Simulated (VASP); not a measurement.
# Mg2C3: relaxation of the atoms with PBE

The system is Mg2C3.

```xyz
5
Lattice="2.4155 -2.3500 0.0000 2.4155 2.3500 0.0000 -1.2271 0.0000 4.8333" Properties=species:S:1:pos:R:3 pbc="T T T"
Mg    3.6601    0.0000    0.9720
Mg   -0.0561    0.0000    3.8613
C     1.1231    0.0000    1.2639
C     2.4808    0.0000    3.5694
C     1.8020    0.0000    2.4166
```

```
Program                : VASP 6.6.1
Task                   : relaxation of the atoms
Functional             : PBE
Potentials or basis    : VASP PAW PBE potentials, release 64 (Mg, C)
Cutoff                 : 520 eV
k mesh                 : 9 × 9 × 6
Occupations            : fermi-dirac, width 0.05 eV
Spin                   : no spin polarisation
Dipole correction      : no
Further INCAR settings : ALGO = Normal; EDIFF = 1e-06; IBRION = 2; EDIFFG = -0.02; NSW = 80
```

```json
{
  "Energy gained by relaxing": "0.8 meV/atom",
  "Ionic steps": "5",
  "Pressure after relaxing": "0.3 GPa",
  "Largest force after relaxing": "0.015 eV/Å",
  "Band gap on the k mesh": "1.79 eV (least direct gap 2.46 eV)"
}
```

Forces on the atoms (eV/Å):
```
Mg   0.014  0.000  0.005
Mg  -0.014  0.000 -0.005
C    0.002  0.000 -0.002
C   -0.002  0.000  0.002
C    0.000  0.000  0.000
```

Stress tensor (GPa, compression positive):
```
 0.09  0.00  0.19
 0.00 -0.08  0.00
 0.19  0.00  1.00
```

Step by step:
```csv
step,energy change (eV),largest force (eV/Å),pressure (GPa)
1,0.0000,0.4271,-0.46
2,0.0078,0.8672,1.77
3,-0.0033,0.0882,0.30
4,-0.0038,0.0514,0.31
5,-0.0041,0.0148,0.34
```

Final structure:
```
CELL_PARAMETERS angstrom
2.41550 -2.35000 0.00000
2.41550 2.35000 0.00000
-1.22707 0.00000 4.83328
ATOMIC_POSITIONS crystal
Mg 0.80904 0.80904 0.19908
Mg 0.19096 0.19096 0.80092
C 0.29964 0.29964 0.26306
C 0.70036 0.70036 0.73694
C 0.50000 0.50000 0.50000
```

Levels at points of the mesh, in eV from the valence-band top:
| k point | band 5 | band 6 | band 7 | band 8 | band 9 | band 10 | band 11 | band 12 |
| --- | --- | --- | --- | --- | --- | --- | --- | --- |
| (0.00, 0.00, 0.00) | -3.35 | -2.96 | -1.50 | -0.71 | 3.34 | 3.47 | 4.09 | 7.50 |
| (0.00, 0.00, 0.50) | -3.81 | -3.53 | -0.99 | 0.00 | 3.16 | 3.44 | 4.07 | 5.84 |

Run time: 3.1 min on 1 thread of Intel Xeon 8481C, on a shared host, peak memory 0.25 GiB.

A k mesh can miss the band edges.
